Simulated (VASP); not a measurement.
Ti3Al, 4 atoms in the cell. The structure is hexagonal, space group P-6m2 (No. 187). Conventional cell: a = 2.932 Å, b = 2.932 Å, c = 8.197 Å, α = 90.00°, β = 90.00°, γ = 120.00°. Within 3.5 Å of Ti (site symmetry -6m2) lie 12 Ti at 2.65 to 2.93 Å. Ti (site symmetry 3m) has 9 Ti at 2.65 to 2.93 Å and 3 Al at 2.67 Å within 3.5 Å. Al (site symmetry -6m2) has 6 Ti at 2.67 Å and 6 Al at 2.93 Å within 3.5 Å. 

| Property | Result |
| --- | --- |
| Program | VASP 6.6.1 |
| Task | single point |
| Functional | PBEsol |
| Potentials or basis | VASP PAW PBE potentials, release 64 (Ti_sv, Al) |
| Cutoff | 550 eV |
| k mesh | 18 × 18 × 6 |
| Occupations | gaussian, width 0.15 eV |
| Spin | no spin polarisation |
| Dipole correction | no |
| Second try | not_converged |
| Further INCAR settings | ALGO = All; EDIFF = 1e-06; NBANDS = 28 |

Potentials or basis: VASP PAW PBE potentials, release 64 (Ti_sv, Al).

The run is started by

```bash
$ cat potpaw_PBE.64/Ti_sv/POTCAR potpaw_PBE.64/Al/POTCAR > POTCAR
$ mpirun -np 4 vasp_std > vasp.out
```

Hardware: 4 MPI ranks on Intel(R) Xeon(R) Platinum 8488C (Sapphire Rapids), on a shared host.

Problem. Estimate the wall time of this run.

Solution. It took 68 s on 4 MPI ranks on Intel(R) Xeon(R) Platinum 8488C (Sapphire Rapids) (shared host), peak memory 0.58 GiB a rank. Counts: scf iterations 28, k points 148.
